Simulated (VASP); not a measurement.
ZrS2, 6 atoms in the cell. The cell holds a slab with vacuum, 6 atoms: a = 3.649 Å, b = 3.649 Å, c = 23.334 Å, α = 90.00°, β = 90.00°, γ = 120.00°. 

| Quantity | Value |
| --- | --- |
| Program | VASP 6.6.1 |
| Task | single point |
| Functional | PBE |
| Dispersion | D3(BJ) |
| Potentials or basis | VASP PAW PBE potentials, release 64 (S, Zr_sv) |
| Cutoff | 400 eV |
| k mesh | 9 × 9 × 1 |
| Occupations | gaussian, width 0.05 eV |
| Spin | no spin polarisation |
| Dipole correction | yes |
| Further INCAR settings | ALGO = Normal; EDIFF = 1e-06; NBANDS = 33; NELMDL = -8 |

Potentials or basis: VASP PAW PBE potentials, release 64 (S, Zr_sv).

The run is started by

```sh
$ cat potpaw_PBE.64/S/POTCAR potpaw_PBE.64/Zr_sv/POTCAR > POTCAR
$ mpirun -np 1 vasp_std > vasp.out
```

Hardware: 1 thread of Intel Xeon 8481C, with other jobs on the host.

Question: Estimate the wall time of this run.

Answer: Run time: 100 s on 1 thread of Intel Xeon 8481C, with other jobs on the host, peak memory 0.32 GiB. Counts: scf iterations 26, k points 12.
